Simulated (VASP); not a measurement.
A run of VASP 6.6.1:

File POSCAR:

```
CuI
1.0
    0.0000000000      3.0315000000      3.0315000000
    3.0315000000      0.0000000000      3.0315000000
    3.0315000000      3.0315000000      0.0000000000
Cu I
1 1
Direct
    0.2500000000      0.2500000000      0.2500000000
    0.0000000000      0.0000000000      0.0000000000
```

Contents of INCAR.step1:

```
PREC = Accurate ; ENCUT = 500
EDIFF = 1E-8 ; ISMEAR = 0
SIGMA = 0.01 ; LREAL = F
LASPH = T ; NELM = 80
ALGO = Normal ; LWAVE = T
LCHARG = F ; GGA = PS
```

Contents of INCAR.step2:

```
PREC = Accurate ; ENCUT = 500
EDIFF = 1E-8 ; ISMEAR = 0
SIGMA = 0.01 ; LREAL = F
LASPH = T ; NELM = 1
ALGO = Exact ; LWAVE = T
LCHARG = F ; GGA = PS
NBANDS = 49 ; LOPTICS = T
ISTART = 1
```

The input INCAR.step3:

```
PREC = Accurate ; ENCUT = 500
EDIFF = 1E-8 ; ISMEAR = 0
SIGMA = 0.01 ; LREAL = F
LASPH = T ; ALGO = EVGW0
LWAVE = F ; LCHARG = F
GGA = PS ; NELMGW = 1
NBANDS = 49 ; ENCUTGW = 150.0
NOMEGA = 96 ; PRECFOCK = Fast
ISTART = 1 ; NBANDSGW = 17
OMEGAMAX = 30
```

KPOINTS

```
Automatic mesh
0
Gamma
  4 4 4
```

Potentials or basis: VASP PAW PBE potentials, release 64 (Cu_GW, I_GW).

Command:

```sh
$ cat potpaw_PBE.64/Cu_GW/POTCAR potpaw_PBE.64/I_GW/POTCAR > POTCAR
$ cp INCAR.step1 INCAR
$ mpirun -np 1 vasp_std > vasp.out
$ cp INCAR.step2 INCAR
$ mpirun -np 1 vasp_std > vasp.out
$ cp INCAR.step3 INCAR
$ mpirun -np 1 vasp_std > vasp.out
```

Hardware: 1 thread of Intel Xeon 8259CL, on a shared host.

Problem. How long does it take, and how much memory?

Solution. It took 3.3 min on 1 thread of Intel Xeon 8259CL, on a shared host, peak memory 0.61 GiB. Counts: k points 8.
